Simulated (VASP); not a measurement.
# MgSe (I-4m2) in VASP: notebook

MgSe is run at these levels: r2SCAN; tasks: single point.

Everything below comes from runs of VASP 6.6.1. Logs are shortened: lines on timing, memory, paths and dates and some standing lists are left out, and cuts for length are marked.

**1. The cell of the first run**

It takes space group I-4m2 (No. 119, tetragonal). Conventional cell: a = 4.205 Å, b = 4.205 Å, c = 6.125 Å, α = 90.00°, β = 90.00°, γ = 90.00°. Within 3.4 Å of Mg (site symmetry -4m2) lie 4 Se at 2.60 Å. Se (site symmetry -4m2) has 4 Mg at 2.60 Å within 3.4 Å.

**2. Single point, r2SCAN (uniaxial z strain +3.0%)**

The input, POSCAR:

```
MgSe
1.0
    0.0000000000      2.9735414862      3.0627477308
    2.9735414862      0.0000000000      3.0627477308
    2.9735414862      2.9735414862      0.0000000000
Mg Se
1 1
Direct
    0.0000000000      0.0000000000      0.0000000000
    0.2500000000      0.2500000000      0.2500000000
```

The input, INCAR.step1:

```
SYSTEM = MgSe
PREC = Accurate
ENCUT = 660
ISMEAR = 0
SIGMA = 0.01
LREAL = .False.
LASPH = .True.
NELM = 120
NBANDS = 11
GGA = PE
ALGO = Normal
EDIFF = 1E-5
LWAVE = .True.
LCHARG = .False.
GGA_COMPAT = .False.
```

The input, INCAR.step2:

```
SYSTEM = MgSe
PREC = Accurate
ENCUT = 660
EDIFF = 1E-6
ISMEAR = 0
SIGMA = 0.01
LREAL = .False.
LASPH = .True.
NELM = 120
ALGO = Normal
ISIF = 2
LWAVE = .False.
LCHARG = .False.
METAGGA = R2SCAN
LMIXTAU = .True.
NBANDS = 11
ISTART = 1
GGA_COMPAT = .False.
```

The input, KPOINTS:

```
regular mesh
0
Gamma
  8 8 8
  0 0 0
```

Potentials or basis: VASP PAW PBE potentials, release 64 (Mg, Se).

Run with:

```console
$ cat potpaw_PBE.64/Mg/POTCAR potpaw_PBE.64/Se/POTCAR > POTCAR
$ cp INCAR.step1 INCAR
$ mpirun -np 1 vasp_std > vasp.out
$ cp INCAR.step2 INCAR
$ mpirun -np 1 vasp_std > vasp.out
```

OUTCAR:

```text
SYSTEM = MgSe
   PREC = Accurate
   ENCUT = 660
   EDIFF = 1E-6
   ISMEAR = 0
   LREAL = .False.
   LASPH = .True.
   NELM = 120
   ISIF = 2
   METAGGA = R2SCAN
   ISTART = 1

 ion  position               nearest neighbor table
   1  0.000  0.000  0.000-   2 2.60   2 2.60   2 2.60   2 2.60
   2  0.250  0.250  0.250-   1 2.60   1 2.60   1 2.60   1 2.60

  LATTYP: Found a body centered tetragonal cell.
 ALAT       =     4.2052226981
 C/A-ratio  =     1.4566399693

  Lattice vectors:

 A1 = (  -2.9735414862,   0.0000000000,   3.0627477308)
 A2 = (   2.9735414862,   0.0000000000,   3.0627477308)
 A3 = (   0.0000000000,   2.9735414862,  -3.0627477308)

Analysis of symmetry for initial positions (statically):
=====================================================================
 Subroutine PRICEL returns:
 Original cell was already a primitive cell.

 Routine SETGRP: Setting up the symmetry group for a
 body centered tetragonal supercell.

 Subroutine GETGRP returns: Found  8 space group operations
 (whereof  8 operations were pure point group operations)
 out of a pool of 16 trial point group operations.

The static configuration has the point symmetry D_2d.

Analysis of symmetry for dynamics (positions and initial velocities):
=====================================================================
 Subroutine PRICEL returns:
 Original cell was already a primitive cell.

 Routine SETGRP: Setting up the symmetry group for a
 body centered tetragonal supercell.

 Subroutine GETGRP returns: Found  8 space group operations
 (whereof  8 operations were pure point group operations)
 out of a pool of 16 trial point group operations.

The dynamic configuration has the point symmetry D_2d.

 Subroutine INISYM returns: Found  8 space group operations
 (whereof  8 operations are pure point group operations),
 and found     1 'primitive' translations

----------------------------------------------------------------------------------------

                                     Primitive cell

  volume of cell :      54.1613

  direct lattice vectors                    reciprocal lattice vectors
     0.000000000  2.973541486  3.062747731    -0.168149663  0.168149663  0.163252100
     2.973541486  0.000000000  3.062747731     0.168149663 -0.168149663  0.163252100
     2.973541486  2.973541486  0.000000000     0.168149663  0.168149663 -0.163252100

  length of vectors
     4.268767109  4.268767109  4.205222698     0.288443871  0.288443871  0.288443871

  position of ions in fractional coordinates (direct lattice)
     0.000000000  0.000000000  0.000000000
     0.250000000  0.250000000  0.250000000

  ion indices of the primitive-cell ions
   primitive index   ion index
                 1           1
                 2           2

----------------------------------------------------------------------------------------

 KPOINTS: regular mesh

Automatic generation of k-mesh.
 Grid dimensions read from file:
 generate k-points for:    8    8    8

 Generating k-lattice:

  Cartesian coordinates                     Fractional coordinates (reciprocal lattice)
    -0.021018708  0.021018708  0.020406513     0.125000000  0.000000000  0.000000000
     0.021018708 -0.021018708  0.020406513     0.000000000  0.125000000  0.000000000
     0.021018708  0.021018708 -0.020406513    -0.000000000 -0.000000000  0.125000000

  Length of vectors
     0.036055484  0.036055484  0.036055484

  Shift w.r.t. Gamma in fractional coordinates (k-lattice)
     0.000000000  0.000000000  0.000000000

 Subroutine IBZKPT returns following result:
 ===========================================

 Found     59 irreducible k-points:

 Following reciprocal coordinates:
            Coordinates               Weight
  0.000000  0.000000  0.000000      1.000000
  0.125000  0.000000  0.000000      8.000000
  0.250000  0.000000  0.000000      8.000000
  0.375000  0.000000  0.000000      8.000000
  0.500000  0.000000  0.000000      4.000000
  0.125000  0.125000  0.000000      2.000000
[... 16 lines left out ...]
  0.250000  0.000000  0.125000     16.000000
  0.375000  0.000000  0.125000     16.000000
 [... further k-points ...]
   k-points           NKPTS =     59   k-points in BZ     NKDIM =     59   number of bands    NBANDS=     11
   number of dos      NEDOS =    301   number of ions     NIONS =      2
   total plane-waves  NPLWV =  46656
   dimension x,y,z NGX =    36 NGY =   36 NGZ =   36
   dimension x,y,z NGXF=    72 NGYF=   72 NGZF=   72
   ions per type =               1   1
   NGX,Y,Z   is equivalent  to a cutoff of  14.02, 14.02, 14.23 a.u.
   NGXF,Y,Z  is equivalent  to a cutoff of  28.04, 28.04, 28.46 a.u.
 SYSTEM =  MgSe
   PREC   = accura    normal or accurate (medium, high low for compatibility)
   ISTART =      1    job   : 0-new  1-cont  2-samecut
   ICHARG =      0    charge: 1-file 2-atom 10-const
   ISPIN  =      1    spin polarized calculation?
   LNONCOLLINEAR =      F non collinear calculations
   LSORBIT =      F    spin-orbit coupling
   LASPH  =      T    aspherical Exc in radial PAW
   ENCUT  =  660.0 eV  48.51 Ry    6.96 a.u.   8.94  8.94  8.81*2*pi/ulx,y,z
   NELM   =    120;   NELMIN=  2; NELMDL=  0     # of ELM steps
   EDIFF  = 0.1E-05   stopping-criterion for ELM
   LREAL  =      F    real-space projection
   EDIFFG = 0.1E-04   stopping-criterion for IOM
   NSW    =      0    number of steps for IOM
   IBRION =     -1    ionic relax: 0-MD 1-quasi-New 2-CG
   NFREE  =      0    steps in history (QN), initial steepest desc. (CG)
   ISIF   =      2    stress and relaxation
   ISYM   =      2    0-nonsym 1-usesym 2-fastsym
   POTIM  = 0.5000    time-step for ionic-motion
   TEBEG  =    0.0;   TEEND  =   0.0 temperature during run
   PSTRESS=    0.0 pullay stress
   NELECT =       8.0000    total number of electrons
   NUPDOWN=      -1.0000    fix difference up-down
   EMIN   =  10.00;   EMAX   =-10.00  energy-range for DOS
   EFERMI =   0.00;   METHOD = LEGACY
   ISMEAR =     0;   SIGMA  =   0.01  broadening in eV -4-tet -1-fermi 0-gaus
   EFERMI_NEDOS =   21; number of points for ismear=-14 and -15
   IALGO  =     38    algorithm
   IMIX   =      4    mixing-type and parameters
     AMIX     =   0.40;   BMIX     =  1.00
     AMIX_MAG =   1.60;   BMIX_MAG =  1.00
  volume/ion in A,a.u.               =      27.08       182.75
  Fermi-wavevector in a.u.,A,eV,Ry     =   0.865383  1.635337 10.189239  0.748888
  Thomas-Fermi vector in A             =   1.983618
   LORBIT       =      0    0 simple, 1 ext, 2 COOP (PROOUT), +10 PAW based schemes
   METAGGA = R2SCAN    functional components
   LHFCALC =     F    Hartree Fock is set to
   AEXX    =    0.0000 exact exchange contribution
   IVDW    =     0    specifies the selected vdW correction
   LEPSILON=     F    determine dielectric tensor
   LRPA    =     F    only Hartree local field effects (RPA)
 non-spin polarized calculation
 Gauss-broadening in eV      SIGMA  =   0.01
  energy-cutoff  :      660.00
  volume of cell :       54.16
 maximum number of plane-waves:      2108
   NGX = 17   NGY = 17   NGZ = 17

 number of electron       7.9999999 magnetization

 Free energy of the ion-electron system (eV)
  ---------------------------------------------------
  ext. energy  EPLUGINS =         0.00000000
  ---------------------------------------------------
  free energy    TOTEN  =       -21.38856311 eV

  energy without entropy =      -21.38856311  energy(sigma->0) =      -21.38856311

 E-fermi :   0.2635     XC(G=0):  -8.4221

 val. band max:        0.2205885539   @ k =   0.0000   0.0000   0.0000
 cond. band min:       3.3678513383   @ k =   0.0000   0.0000   0.0000
 fundamental gap:      3.1472627844
 Fermi energy:         0.2635374577

 k-point     1 :       0.0000    0.0000    0.0000
  band No.  band energies     occupation
      1     -11.7164      2.00000
      2       0.1327      2.00000
      3       0.2206      2.00000
      4       0.2206      2.00000
      5       3.3679      0.00000
      6       7.8779      0.00000
      7       7.8833      0.00000
      8       7.8833      0.00000
      9      10.7856      0.00000
     10      11.2991      0.00000
     11      12.5952      0.00000

 k-point     2 :       0.1250    0.0000    0.0000
  band No.  band energies     occupation
      1     -11.6454      2.00000
      2      -0.5214      2.00000
      3       0.0970      2.00000
      4       0.1703      2.00000
      5       4.0634      0.00000
      6       7.7010      0.00000
      7       8.0487      0.00000
      8       8.0697      0.00000
      9      10.3154      0.00000
     10      10.7062      0.00000
     11      12.5485      0.00000

 k-point     3 :       0.2500    0.0000    0.0000
  band No.  band energies     occupation
      1     -11.4638      2.00000
      2      -1.6891      2.00000
      3      -0.0535      2.00000
      4       0.0565      2.00000
      5       4.8903      0.00000
      6       7.8286      0.00000
      7       8.0951      0.00000
      8       8.2160      0.00000
      9      10.4596      0.00000
     10      10.5618      0.00000
     11      11.7268      0.00000
[... 267 lines left out ...]
 k-point    23 :       0.2500    0.0000    0.1250
  band No.  band energies     occupation
      1     -11.4735      2.00000
      2      -1.3936      2.00000
      3      -0.2174      2.00000
      4      -0.1227      2.00000
      5       5.1432      0.00000
      6       7.0301      0.00000
      7       8.2286      0.00000
      8       8.6322      0.00000
      9       9.5972      0.00000
     10      11.3270      0.00000
     11      12.9467      0.00000

 k-point    24 :       0.3750    0.0000    0.1250
  band No.  band energies     occupation
      1     -11.2782      2.00000
      2      -2.2916      2.00000
      3      -0.3726      2.00000
      4      -0.2826      2.00000
      5       5.4595      0.00000
      6       7.2605      0.00000
      7       8.0805      0.00000
      8       8.4125      0.00000
      9      10.7941      0.00000
     10      12.3529      0.00000
     11      12.6782      0.00000

 [... further k-points ...]

------------------------ aborting loop because EDIFF is reached ----------------------------------------

  FORCE on cell =-STRESS in cart. coord.  units (eV):
  Direction    XX          YY          ZZ          XY          YZ          ZX
  --------------------------------------------------------------------------------------
  -------------------------------------------------------------------------------------
  Total       -0.4662185     -0.4662185     -0.7007840      0.0000000      0.0000000     -0.0000000
  in kB      -13.7914799    -13.7914799    -20.7302973      0.0000000      0.0000000     -0.0000000
  external PRESSURE =     -16.1044191 kB  Pullay stress =       0.0000000 kB

 VOLUME and BASIS-vectors are now :
 -----------------------------------------------------------------------------
  energy-cutoff  :      660.00
  volume of cell :       54.16
      direct lattice vectors                 reciprocal lattice vectors
     0.000000000  2.973541486  3.062747731    -0.168149663  0.168149663  0.163252100
     2.973541486  0.000000000  3.062747731     0.168149663 -0.168149663  0.163252100
     2.973541486  2.973541486  0.000000000     0.168149663  0.168149663 -0.163252100

 POSITION                                       TOTAL-FORCE (eV/Angst)
 -----------------------------------------------------------------------------------
      0.00000      0.00000      0.00000        -0.000000     -0.000000     -0.000000
      1.48677      1.48677      1.53137         0.000000      0.000000      0.000000
 -----------------------------------------------------------------------------------
    total drift:                                0.000000      0.000000      0.000000

  FREE ENERGIE OF THE ION-ELECTRON SYSTEM (eV)
  ---------------------------------------------------
  free  energy   TOTEN  =       -21.3885631086 eV

  energy  without entropy=      -21.3885631086  energy(sigma->0) =      -21.38856311
```

Run time: 94 s. Hardware: 1 thread of Intel Xeon 6975P-C (Granite Rapids), shared host; peak memory 0.25 GiB.

What came out:

```
Free energy            : -21.3886 eV
Pressure               : -1.6 GPa
Band gap on the k mesh : 3.15 eV
```

Stress tensor (GPa, compression positive):
```
-1.38  0.00  0.00
 0.00 -1.38  0.00
 0.00  0.00 -2.07
```

Levels at points of the mesh, in eV from the valence-band top:
```tsv
k point	band 1	band 2	band 3	band 4	band 5	band 6	band 7	band 8
(0.00, 0.00, 0.00)	-11.94	-0.09	0.00	0.00	3.15	7.66	7.66	7.66
(0.50, 0.00, 0.00)	-11.40	-3.13	-0.46	-0.31	4.76	7.33	7.58	8.64
(0.50, 0.50, 0.00)	-11.25	-2.95	-1.01	-1.01	3.93	5.58	11.10	12.02
(0.50, 0.00, 0.50)	-11.21	-2.82	-1.16	-1.15	3.86	5.36	11.41	11.63
```

Caveat: the cell differs from its parent crystal (uniaxial z strain +3.0%); the PAW data sets were made with another functional, which shifts forces and pressure a little.

**3. Single point, r2SCAN (uniaxial z strain +4.0%)**

The input, POSCAR:

```
MgSe
1.0
    0.0000000000      2.9735414862      3.0924831457
    2.9735414862      0.0000000000      3.0924831457
    2.9735414862      2.9735414862      0.0000000000
Mg Se
1 1
Direct
    0.0000000000      0.0000000000      0.0000000000
    0.2500000000      0.2500000000      0.2500000000
```

The input, INCAR.step1:

```
SYSTEM = MgSe
PREC = Accurate ; ENCUT = 660
ISMEAR = 0 ; SIGMA = 0.01
LREAL = .False. ; LASPH = .True.
NELM = 120 ; NBANDS = 11
GGA = PE ; ALGO = Normal
EDIFF = 1E-5 ; LWAVE = .True.
LCHARG = .False. ; GGA_COMPAT = .False.
```

The input, INCAR.step2:

```
SYSTEM = MgSe
PREC = Accurate ; ENCUT = 660
EDIFF = 1E-6 ; ISMEAR = 0
SIGMA = 0.01 ; LREAL = .False.
LASPH = .True. ; NELM = 120
ALGO = Normal ; ISIF = 2
LWAVE = .False. ; LCHARG = .False.
METAGGA = R2SCAN ; LMIXTAU = .True.
NBANDS = 11 ; ISTART = 1
GGA_COMPAT = .False.
```

KPOINTS is that of step 2.

Potentials or basis: VASP PAW PBE potentials, release 64 (Mg, Se).

Run with:

```console
$ cat potpaw_PBE.64/Mg/POTCAR potpaw_PBE.64/Se/POTCAR > POTCAR
$ cp INCAR.step1 INCAR
$ mpirun -np 1 vasp_std > vasp.out
$ cp INCAR.step2 INCAR
$ mpirun -np 1 vasp_std > vasp.out
```

Wall time 98 s (1 thread of Intel Xeon 6975P-C (Granite Rapids), shared host); peak memory 0.25 GiB.

Results (log left out):

```
Free energy            : -21.3808 eV
Pressure               : -2.0 GPa
Band gap on the k mesh : 3.09 eV
```

Stress tensor (GPa, compression positive):
```
-1.72  0.00  0.00
 0.00 -1.72  0.00
 0.00  0.00 -2.68
```

Levels at points of the mesh, in eV from the valence-band top:
```tsv
k point	band 1	band 2	band 3	band 4	band 5	band 6	band 7	band 8
(0.00, 0.00, 0.00)	-11.92	-0.12	0.00	0.00	3.09	7.62	7.63	7.63
(0.50, 0.00, 0.00)	-11.39	-3.11	-0.50	-0.29	4.70	7.28	7.60	8.59
(0.50, 0.50, 0.00)	-11.25	-2.96	-0.98	-0.98	3.94	5.60	10.93	11.96
(0.50, 0.00, 0.50)	-11.20	-2.79	-1.17	-1.16	3.85	5.31	11.33	11.44
```

Caveat: the cell differs from its parent crystal (uniaxial z strain +4.0%); the PAW data sets were made with another functional, which shifts forces and pressure a little.
